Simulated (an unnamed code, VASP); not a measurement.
**One calculation of Si2Mo, two programs**

Contents of INCAR:

```
SYSTEM = Si2Mo
ALGO     = Normal         ! electronic algorithm
EDIFF    = 1E-6           ! SCF threshold, eV
ENCUT    = 520            ! plane-wave cutoff, eV
GGA      = PE             ! functional
ISIF     = 2              ! what is computed and relaxed
ISMEAR   = 0              ! smearing method
LASPH    = .TRUE.         ! aspherical terms in the spheres
LCHARG   = .FALSE.        ! write CHGCAR
LREAL    = .FALSE.        ! projectors in reciprocal space
LWAVE    = .FALSE.        ! write WAVECAR
NBANDS   = 18             ! bands
NELM     = 60             ! most SCF steps
PREC     = Accurate       ! precision mode
SIGMA    = 0.15           ! smearing width, eV
```

Contents of KPOINTS:

```
k-points
0
G
  18 18 18
  0 0 0
```

The input POSCAR:

```
Si2Mo
1.0
   -1.5655392978      1.5655392978      3.9366136217
    1.5655392978     -1.5655392978      3.9366136217
    1.5655392978      1.5655392978     -3.9366136217
Si Mo
2 1
Direct
    0.3350971189      0.3227563204     -0.0123407985
    0.6649028811      0.6772436796      0.0123407985
    0.0000000000      0.0000000000      0.0000000000
```

Input for the unnamed code:

```yaml
crystal:
  lattice:
    - [-1.5655392978, 1.5655392978, 3.9366136217]
    - [1.5655392978, -1.5655392978, 3.9366136217]
    - [1.5655392978, 1.5655392978, -3.9366136217]
  atoms:
    - { symbol: Si, position: [0.3350971189, 0.3227563204, -0.0123407985] }
    - { symbol: Si, position: [0.6649028811, 0.6772436796, 0.0123407985] }
    - { symbol: Mo, position: [0.0, 0.0, 0.0] }
basis:
  ecutwfc: 420
kpoints:
  mp_grid: { grid: [18, 18, 18] }
hamiltonian:
  xc: pbe
  pseudopotentials: { kind: paw, paw: { folder: soft_1 } }
scf:
  occupations: { method: gaussian, width: 0.15 }
output:
  forces: true
  stress: true
  eigenvalues: true
```

Change from the starting cell: mode 7 frozen in at -0.040 Å, equal normal strain along x and y -0.0267.

Alike in both runs: task single point; functional PBE; k mesh 18 × 18 × 18; occupations gaussian, width 0.15 eV; no spin polarisation.

|  | VASP | unnamed code |
| --- | --- | --- |
| version | VASP 6.6.1 | unnamed code |
| potentials or method | VASP PAW PBE potentials, release 64 (Si, Mo_sv) | scalar-relativistic, plane waves, PAW |
| plane-wave cutoff (eV) | 520 | 420 |
| valence electrons in the cell | 22 | 22 |

VASP gave:

```
gap on the k mesh at the Fermi level (eV)                     : none
pressure (GPa)                                                : 12.6
traceless stress, the component that is largest in VASP (GPa) : -6.47
rms of the force components (eV/Å)                            : 0.246
```

Which values does the unnamed code return?

gap on the k mesh at the Fermi level (eV): none; pressure (GPa): 12.5; traceless stress, the component that is largest in VASP (GPa): -6.45; rms of the force components (eV/Å): 0.245.

Atom by atom the forces differ by 0.003 eV/Å (rms over components). A gap of «none» marks a metal or a gap that the smearing closes. The functional is the same, so the differences come from potentials, cutoffs and numerics.

Run times:

|  | unnamed code | VASP |
| --- | --- | --- |
| wall time | 19 s | not given |
| run on | 2 threads | 1 core |
| processor | Arm Neoverse V2 | AMD EPYC 9R45 (Zen 5) |
| launch command | `dft run input.yaml --threads 2 --pin off --max-ram 4096MiB --backend cpu --events-out ev --progress --plain --runs-dir out` | `mpirun -np 1 vasp_std > vasp.out` |

Each run was timed once on a host shared with other jobs, which can slow it. A time includes anything else that the run computed. The unnamed code was a development build.
